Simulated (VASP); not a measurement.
# PdPtSe2: single point with PBE

Crystal: PdPtSe2.

```xyz
4
Lattice="3.3204 0.0000 0.0000 0.0000 3.3204 0.0000 0.0000 0.0000 6.2030" Properties=species:S:1:pos:R:3 pbc="T T T"
Pd    0.0000    0.0000    0.0000
Pt    0.0000    0.0000    3.1015
Se    1.6602    1.6602    1.5750
Se    1.6602    1.6602    4.6280
```

The cell was generated, and may not be a known phase.

```json
{
  "Program": "VASP 6.6.1",
  "Task": "single point",
  "Functional": "PBE",
  "Potentials or basis": "VASP PAW PBE potentials, release 64 (Pd, Pt, Se)",
  "Cutoff": "500 eV",
  "k mesh": "4 × 4 × 2",
  "Occupations": "gaussian, width 0.15 eV",
  "Spin": "no spin polarisation"
}
```

- Pressure: 0.0 GPa
- Largest force: 0.003 eV/Å
- Band gap on the k mesh: zero (bands 16 and 17 overlap by 0.67 eV)

Forces in eV/Å, atoms in the order of the input:
```
Pd   0.000  0.000  0.000
Pt   0.000  0.000  0.000
Se   0.000  0.000 -0.003
Se   0.000  0.000  0.003
```

Levels at points of the mesh, in eV from the Fermi level:
| k point | band 14 | band 15 | band 16 | band 17 | band 18 | band 19 |
| --- | --- | --- | --- | --- | --- | --- |
| (0.00, 0.00, 0.00) | -2.02 | -0.86 | -0.79 | 0.65 | 1.74 | 1.74 |
| (0.50, 0.00, 0.00) | -1.46 | -1.25 | -0.27 | 1.54 | 1.77 | 2.04 |
| (0.50, 0.50, 0.00) | -1.12 | 0.53 | 0.54 | 0.90 | 1.34 | 1.34 |
| (0.00, 0.00, 0.50) | -2.02 | -0.13 | -0.13 | 0.40 | 0.40 | 2.46 |
| (0.50, 0.00, 0.50) | -1.39 | -1.14 | -0.84 | 0.70 | 1.14 | 2.96 |
| (0.50, 0.50, 0.50) | -1.34 | -1.11 | -1.11 | 0.45 | 0.58 | 1.00 |

Wall time 27 s on 1 thread of Intel Xeon 8259CL, on a shared host, peak memory 0.18 GiB.

Caveat: the k points lie up to 0.51 Å⁻¹ apart, too coarse for converged energies and pressures of a metal; spin-orbit coupling is left out, which moves the levels of the heavy elements.
